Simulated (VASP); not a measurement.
# TePt in VASP: further runs

The runs below take TePt through single point, with PBE+D3(BJ).

All numbers are computed with VASP 6.6.1; they aren't measurements. Logs are shortened: lines on timing, memory, paths and dates and some standing lists are left out, and cuts for length are marked.

## 1. The cell of the first run

The cell holds a slab with vacuum, 8 atoms: a = 3.943 Å, b = 3.943 Å, c = 25.572 Å, α = 90.00°, β = 90.00°, γ = 120.00°.

## 2. Single point, PBE+D3(BJ) (layers slid over each other, then relaxed in part)

INCAR

```
PREC = Accurate ; ENCUT = 400
EDIFF = 1E-6 ; ISMEAR = 0
SIGMA = 0.1 ; LREAL = False
LASPH = True ; NELM = 120
ALGO = Normal ; ISIF = 2
LWAVE = False ; LCHARG = True
LDIPOL = True ; IDIPOL = 3
DIPOL = 0.5 0.5 0.393 ; GGA = PE
IVDW = 12 ; LELF = True
LVHAR = True ; LVACPOTAV = True
NBANDS = 42 ; GGA_COMPAT = False
NELMDL = -8
```

KPOINTS

```
regular mesh
0
Gamma
  9 9 1
```

POSCAR

```
TePt
1.0
    3.9425953889      0.0000000000      0.0000000000
   -1.9712976944      3.4143877636      0.0000000000
    0.0000000000      0.0000000000     25.5723229268
Te Pt
4 4
Direct
    0.0000000000      0.0000000000      0.1759714991
    0.0000000000      0.0000000000      0.3332655931
    0.0000000000      0.3333333333      0.4517542769
    0.0000000000      0.3333333333      0.6090506540
    0.6666666667      0.3333333333      0.2255465219
    0.3333333333      0.6666666667      0.2838591986
   -0.6666666667      0.0000000000      0.5011613590
   -0.3333333333     -0.3333333333      0.5594746354
```

Potentials or basis: VASP PAW PBE potentials, release 64 (Te, Pt).

Launch:

```bash
> cat potpaw_PBE.64/Te/POTCAR potpaw_PBE.64/Pt/POTCAR > POTCAR
> mpirun -np 1 vasp_std > vasp.out
```

OUTCAR:

```text
PREC = Accurate
   ENCUT = 400
   EDIFF = 1E-6
   ISMEAR = 0
   LREAL = False
   LASPH = True
   NELM = 120
   ISIF = 2
   GGA = PE
   IVDW = 12
   NELMDL = -8
 IVDW          = 12

 ion  position               nearest neighbor table
   1  0.000  0.000  0.176-   5 2.61   5 2.61   5 2.61   6 3.58   6 3.58   6 3.58
   2  0.000  0.000  0.333-   6 2.60   6 2.60   6 2.60   3 3.30   5 3.57   5 3.57   5 3.57
   3  0.000  0.333  0.452-   7 2.60   7 2.60   7 2.60   2 3.30   8 3.57   8 3.57   8 3.57
   4  0.000  0.333  0.609-   8 2.61   8 2.61   8 2.61   7 3.58   7 3.58   7 3.58
   5  0.667  0.333  0.226-   1 2.61   1 2.61   1 2.61   6 2.72   6 2.72   6 2.72   2 3.57   2 3.57
                             2 3.57
   6  0.333  0.667  0.284-   2 2.60   2 2.60   2 2.60   5 2.72   5 2.72   5 2.72   1 3.58   1 3.58
                             1 3.58
   7  0.333  0.000  0.501-   3 2.60   3 2.60   3 2.60   8 2.72   8 2.72   8 2.72   4 3.58   4 3.58
                             4 3.58
   8  0.667  0.667  0.559-   4 2.61   4 2.61   4 2.61   7 2.72   7 2.72   7 2.72   3 3.57   3 3.57
                             3 3.57

  LATTYP: Found a hexagonal cell.
 ALAT       =     3.9425953889
 C/A-ratio  =     6.4861646718

  Lattice vectors:

 A1 = (   3.9425953889,   0.0000000000,   0.0000000000)
 A2 = (  -1.9712976944,   3.4143877636,   0.0000000000)
 A3 = (   0.0000000000,   0.0000000000,  25.5723229268)

Analysis of symmetry for initial positions (statically):
=====================================================================
 Subroutine PRICEL returns:
 Original cell was already a primitive cell.

 Routine SETGRP: Setting up the symmetry group for a
 hexagonal supercell.

 Subroutine GETGRP returns: Found  2 space group operations
 (whereof  1 operations were pure point group operations)
 out of a pool of 24 trial point group operations.

The static configuration has the point symmetry C_1 .
 The point group associated with its full space group is C_2 .

Analysis of symmetry for dynamics (positions and initial velocities):
=====================================================================
 Subroutine PRICEL returns:
 Original cell was already a primitive cell.

 Routine SETGRP: Setting up the symmetry group for a
 hexagonal supercell.

 Subroutine GETGRP returns: Found  2 space group operations
 (whereof  1 operations were pure point group operations)
 out of a pool of 24 trial point group operations.

The dynamic configuration has the point symmetry C_1 .
 The point group associated with its full space group is C_2 .

 Subroutine INISYM returns: Found  2 space group operations
 (whereof  1 operations are pure point group operations),
 and found     1 'primitive' translations

----------------------------------------------------------------------------------------

                                     Primitive cell

  volume of cell :     344.2431

  direct lattice vectors                    reciprocal lattice vectors
     3.942595389  0.000000000  0.000000000     0.253640027  0.146439138  0.000000000
    -1.971297694  3.414387764  0.000000000     0.000000000  0.292878275  0.000000000
     0.000000000  0.000000000 25.572322927     0.000000000  0.000000000  0.039104778

  length of vectors
     3.942595389  3.942595389 25.572322927     0.292878275  0.292878275  0.039104778

  position of ions in fractional coordinates (direct lattice)
     0.000000000  0.000000000  0.175971499
     0.000000000  0.000000000  0.333265593
     1.000000000  0.333333333  0.451754277
     1.000000000  0.333333333  0.609050654
     0.666666667  0.333333333  0.225546522
     0.333333333  0.666666667  0.283859199
     0.333333333  0.000000000  0.501161359
     0.666666667  0.666666667  0.559474635

  ion indices of the primitive-cell ions
   primitive index   ion index
                 1           1
                 2           2
                 3           3
                 4           4
                 5           5
                 6           6
                 7           7
                 8           8

----------------------------------------------------------------------------------------

 KPOINTS: regular mesh

Automatic generation of k-mesh.
 Grid dimensions read from file:
 generate k-points for:    9    9    1

 Generating k-lattice:

  Cartesian coordinates                     Fractional coordinates (reciprocal lattice)
     0.028182225  0.016271015  0.000000000     0.111111111  0.000000000  0.000000000
     0.000000000  0.032542031  0.000000000     0.000000000  0.111111111  0.000000000
     0.000000000  0.000000000  0.039104778     0.000000000  0.000000000  1.000000000

  Length of vectors
     0.032542031  0.032542031  0.039104778

  Shift w.r.t. Gamma in fractional coordinates (k-lattice)
     0.000000000  0.000000000  0.000000000

 Subroutine IBZKPT returns following result:
 ===========================================

 Found     25 irreducible k-points:

 Following reciprocal coordinates:
            Coordinates               Weight
  0.000000  0.000000  0.000000      1.000000
  0.111111 -0.000000  0.000000      2.000000
  0.000000  0.111111  0.000000      4.000000
  0.222222 -0.000000  0.000000      2.000000
  0.000000  0.222222  0.000000      4.000000
  0.333333 -0.000000  0.000000      2.000000
[... 16 lines left out ...]
 -0.222222 -0.444444  0.000000      4.000000
  0.444444  0.333333  0.000000      4.000000
   k-points           NKPTS =     25   k-points in BZ     NKDIM =     25   number of bands    NBANDS=     42
   number of dos      NEDOS =    301   number of ions     NIONS =      8
   total plane-waves  NPLWV = 131712
   dimension x,y,z NGX =    28 NGY =   28 NGZ =  168
   dimension x,y,z NGXF=    56 NGYF=   56 NGZF=  336
   ions per type =               4   4
   NGX,Y,Z   is equivalent  to a cutoff of  11.81, 11.81, 10.92 a.u.
   NGXF,Y,Z  is equivalent  to a cutoff of  23.61, 23.61, 21.84 a.u.
 SYSTEM =  unknown system
   PREC   = accura    normal or accurate (medium, high low for compatibility)
   ISTART =      0    job   : 0-new  1-cont  2-samecut
   ICHARG =      2    charge: 1-file 2-atom 10-const
   ISPIN  =      1    spin polarized calculation?
   LNONCOLLINEAR =      F non collinear calculations
   LSORBIT =      F    spin-orbit coupling
   LASPH  =      T    aspherical Exc in radial PAW
   ENCUT  =  400.0 eV  29.40 Ry    5.42 a.u.   6.43  6.43 41.70*2*pi/ulx,y,z
   NELM   =    120;   NELMIN=  2; NELMDL= -8     # of ELM steps
   EDIFF  = 0.1E-05   stopping-criterion for ELM
   LREAL  =      F    real-space projection
   EDIFFG = 0.1E-04   stopping-criterion for IOM
   NSW    =      0    number of steps for IOM
   IBRION =     -1    ionic relax: 0-MD 1-quasi-New 2-CG
   NFREE  =      0    steps in history (QN), initial steepest desc. (CG)
   ISIF   =      2    stress and relaxation
   ISYM   =      2    0-nonsym 1-usesym 2-fastsym
   POTIM  = 0.5000    time-step for ionic-motion
   TEBEG  =    0.0;   TEEND  =   0.0 temperature during run
   PSTRESS=    0.0 pullay stress
   NELECT =      64.0000    total number of electrons
   NUPDOWN=      -1.0000    fix difference up-down
   EMIN   =  10.00;   EMAX   =-10.00  energy-range for DOS
   EFERMI =   0.00;   METHOD = LEGACY
   ISMEAR =     0;   SIGMA  =   0.10  broadening in eV -4-tet -1-fermi 0-gaus
   EFERMI_NEDOS =   21; number of points for ismear=-14 and -15
   IALGO  =     38    algorithm
   IMIX   =      4    mixing-type and parameters
     AMIX     =   0.40;   BMIX     =  1.00
     AMIX_MAG =   1.60;   BMIX_MAG =  1.00
  volume/ion in A,a.u.               =      43.03       290.38
  Fermi-wavevector in a.u.,A,eV,Ry     =   0.934358  1.765680 11.878212  0.873024
  Thomas-Fermi vector in A             =   2.061154
   LORBIT       =      0    0 simple, 1 ext, 2 COOP (PROOUT), +10 PAW based schemes
   GGA     = PE    functional components
   LHFCALC =     F    Hartree Fock is set to
   AEXX    =    0.0000 exact exchange contribution
   IVDW    =    12    specifies the selected vdW correction
   LEPSILON=     F    determine dielectric tensor
   LRPA    =     F    only Hartree local field effects (RPA)
 non-spin polarized calculation
 Gauss-broadening in eV      SIGMA  =   0.10
  energy-cutoff  :      400.00
  volume of cell :      344.24
 maximum number of plane-waves:      6301
 NGX is ok and might be reduce to    28
   NGX = 13   NGY = 13   NGZ = 83

 number of electron      64.0000005 magnetization

 dipolmoment           0.000000      0.000000      0.000873 electrons x Angstroem

 Free energy of the ion-electron system (eV)
  ---------------------------------------------------
  ext. energy  EPLUGINS =         0.00000000
  ---------------------------------------------------
  free energy    TOTEN  =       -39.33935512 eV

  energy without entropy =      -39.32299720  energy(sigma->0) =      -39.33117616

 E-fermi :   2.2769     XC(G=0):  -6.3075

 val. band max:        2.2733894472   @ k =  -0.2222   0.4444   0.0000
 cond. band min:       2.3401260269   @ k =   0.2222   0.2222   0.0000
 fundamental gap:      0.0667365797
 Fermi energy:         2.2769105070

 k-point     1 :       0.0000    0.0000    0.0000
  band No.  band energies     occupation
      1     -10.7389      2.00000
      2     -10.3942      2.00000
      3      -9.9701      2.00000
      4      -9.6860      2.00000
      5      -4.0927      2.00000
      6      -3.1940      2.00000
[... 34 lines left out ...]
     41       6.8841      0.00000
     42       7.1145      0.00000

 k-point     2 :       0.1111   -0.0000    0.0000
  band No.  band energies     occupation
      1     -10.6261      2.00000
      2     -10.2732      2.00000
      3      -9.8904      2.00000
      4      -9.6169      2.00000
      5      -4.0065      2.00000
      6      -3.1930      2.00000
[... 979 lines left out ...]
     41       7.9516      0.00000
     42       8.3788      0.00000

 k-point    24 :       0.4444    0.3333    0.0000
  band No.  band energies     occupation
      1      -9.4871      2.00000
      2      -9.1446      2.00000
      3      -9.0209      2.00000
      4      -8.9085      2.00000
      5      -3.7777      2.00000
      6      -3.7037      2.00000
[... 34 lines left out ...]
     41       7.9116      0.00000
     42       8.3180      0.00000

 [... further k-points ...]

------------------------ aborting loop because EDIFF is reached ----------------------------------------

 Edisp (eV)   -3.86764

 E8    (eV) :    -1.8227

  FORCE on cell =-STRESS in cart. coord.  units (eV):
  Direction    XX          YY          ZZ          XY          YZ          ZX
  --------------------------------------------------------------------------------------
  -------------------------------------------------------------------------------------
  Total       0.23520     0.33991    -0.30544    -0.09068     0.57284    -0.33073
  in kB       1.09466     1.58202    -1.42158    -0.42206     2.66612    -1.53930
  external pressure =        0.42 kB  Pullay stress =        0.00 kB

 VOLUME and BASIS-vectors are now :
 -----------------------------------------------------------------------------
  energy-cutoff  :      400.00
  volume of cell :      344.24
      direct lattice vectors                 reciprocal lattice vectors
     3.942595389  0.000000000  0.000000000     0.253640027  0.146439138  0.000000000
    -1.971297694  3.414387764  0.000000000     0.000000000  0.292878275  0.000000000
     0.000000000  0.000000000 25.572322927     0.000000000  0.000000000  0.039104778

 POSITION                                       TOTAL-FORCE (eV/Angst)
 -----------------------------------------------------------------------------------
      0.00000      0.00000      4.50000        -0.013098     -0.005482      0.024419
      0.00000      0.00000      8.52238         0.028684     -0.054505     -0.020252
     -0.65710      1.13813     11.55241        -0.032861      0.052094      0.020252
     -0.65710      1.13813     15.57484        -0.011296     -0.008602     -0.024419
      1.97130      1.13813      5.76775         0.054894     -0.018961     -0.005238
     -0.00000      2.27626      7.25894        -0.008194     -0.028934      0.006889
      1.31420      0.00000     12.81586        -0.029154      0.007371     -0.006889
      1.31420      2.27626     14.30707         0.011026      0.057020      0.005238
 -----------------------------------------------------------------------------------
    total drift:                                0.000399      0.000001      0.096573

  FREE ENERGIE OF THE ION-ELECTRON SYSTEM (eV)
  ---------------------------------------------------
  free  energy   TOTEN  =       -43.2069969870 eV

  energy  without entropy=      -43.1906390661  energy(sigma->0) =      -43.19881803

 vacuum level on the upper side and lower side of the slab         6.825         6.813
```

It took 15 min on 1 thread of Oxide Virtual Turin-like, shared host; peak memory 0.43 GiB.

What came out:

| Item | Value |
| --- | --- |
| Free energy | -43.2070 eV |
| Largest force | 0.065 eV/Å |
| Band gap on the k mesh | zero (bands 32 and 33 overlap by 2.15 eV) |
| Dispersion energy per atom | -0.483 eV |

Forces in eV/Å, atoms in the order of the input:
```
Te  -0.013 -0.005  0.024
Te   0.029 -0.055 -0.020
Te  -0.033  0.052  0.020
Te  -0.011 -0.009 -0.024
Pt   0.055 -0.019 -0.005
Pt  -0.008 -0.029  0.007
Pt  -0.029  0.007 -0.007
Pt   0.011  0.057  0.005
```

Caveat: the cell differs from its parent crystal (layers slid over each other, then relaxed in part); spin-orbit coupling is left out, which moves the levels of the heavy elements.

## 3. Single point, PBE+D3(BJ) (layers slid over each other, then relaxed in part)

INCAR

```
SYSTEM = TePt
PREC = Accurate
ENCUT = 400
EDIFF = 1E-6
ISMEAR = 0
SIGMA = 0.1
LREAL = .False.
LASPH = .True.
NELM = 120
ALGO = Normal
ISIF = 2
LWAVE = .False.
LCHARG = .False.
LDIPOL = .True.
IDIPOL = 3
DIPOL = 0.5 0.5 0.396
GGA = PE
IVDW = 12
NBANDS = 42
GGA_COMPAT = .False.
NELMDL = -8
```

KPOINTS

```
Automatic mesh
0
Gamma
  9 9 1
  0 0 0
```

POSCAR

```
TePt
1.0
    3.9425953889      0.0000000000      0.0000000000
   -1.9712976944      3.4143877636      0.0000000000
    0.0000000000      0.0000000000     25.5723229268
Te Pt
4 4
Direct
    0.0000000000      0.0000000000      0.1759714991
    0.0000000000      0.0000000000      0.3329795728
    0.0000000000      0.1666666667      0.4581549084
    0.0000000000      0.1666666667      0.6151606727
    0.6666666667      0.3333333333      0.2257781913
    0.3333333333      0.6666666667      0.2843715436
   -0.6666666667     -0.1666666667      0.5067583107
   -0.3333333333     -0.5000000000      0.5653553976
```

Potentials or basis: VASP PAW PBE potentials, release 64 (Te, Pt).

Launch:

```bash
> cat potpaw_PBE.64/Te/POTCAR potpaw_PBE.64/Pt/POTCAR > POTCAR
> mpirun -np 1 vasp_std > vasp.out
```

It took 16 min on 1 thread of Oxide Virtual Turin-like, shared host; peak memory 0.44 GiB.

It converged, with:

```yaml
Free_energy: -43.1379 eV
Largest_force: 0.038 eV/Å
Band_gap_on_the_k_mesh: zero (bands 32 and 33 overlap by 2.26 eV)
Dispersion_energy_per_atom: -0.478 eV
```

Forces on the atoms (eV/Å):
```
Te  -0.003  0.001  0.026
Te   0.015 -0.029 -0.019
Te  -0.018  0.028  0.019
Te   0.000 -0.004 -0.026
Pt   0.024 -0.025 -0.007
Pt   0.002 -0.013  0.007
Pt  -0.010  0.008 -0.007
Pt  -0.009  0.033  0.007
```

Levels at points of the mesh, in eV from the Fermi level:
```
           k point  band 29  band 30  band 31  band 32  band 33  band 34  band 35  band 36  band 37  band 38
(0.00, 0.00, 0.00)     0.92     0.97     1.13     1.21     1.26     2.33     2.34     2.55     2.64     2.65
```

Caveat: the cell differs from its parent crystal (layers slid over each other, then relaxed in part); spin-orbit coupling is left out, which moves the levels of the heavy elements.

The gap in the log of VASP goes by the Fermi energy; the results here count the filled bands.